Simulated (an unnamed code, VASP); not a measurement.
## Two plane-wave programs on Os

```
CELL_PARAMETERS angstrom
2.71752 0.00000 0.00000
-1.35876 2.35345 0.00000
0.00000 0.00000 4.28446
ATOMIC_POSITIONS crystal
Os 0.33333 0.66667 0.25000
Os 0.66667 0.33333 0.75000
```

Alike in both runs: task single point; functional LDA; k mesh 13 × 13 × 8; occupations gaussian, width 0.1 eV; no spin polarisation.

|  | VASP | unnamed code |
| --- | --- | --- |
| version | VASP 6.6.1 | unnamed code |
| potentials or method | VASP PAW LDA potentials, release 64 (Os), cutoff 520 eV | plane waves (420 eV) with PAW, scalar-relativistic |
| valence electrons in the cell | 16 | 32 |

The unnamed code gave:

- pressure (GPa): 0.0
- traceless stress, the component that is largest in VASP (GPa): -0.81

Task: Estimate VASP's values.

Result: Pressure (GPa): 0.9; traceless stress, the component that is largest in VASP (GPa): -0.92.

LDA's correlation is that of Perdew and Zunger in VASP and of Perdew and Wang (1992) in the unnamed code. VASP's potentials hold 16 valence electrons a cell and the unnamed code's 32, so a difference there can come from the potentials and not from the codes.

Neither program's run includes spin-orbit coupling.

How long it took:

|  | VASP | unnamed code |
| --- | --- | --- |
| wall time | not given | 1.1 s |
| run on | 1 core | 2 threads |
| processor | Intel Xeon Platinum 8259CL (Skylake/Cascade Lake) | Arm Neoverse V2 |
| launch command | `mpirun -np 1 vasp_std > vasp.out` | `dft run input.yaml --threads 2 --pin off --max-ram 5120MiB --backend cpu --events-out ev --progress --plain --runs-dir out` |

Each run was timed once on a shared host, so it is rough. A time includes anything else that the run computed. The unnamed code was a development build. These times show the scale of the cost.
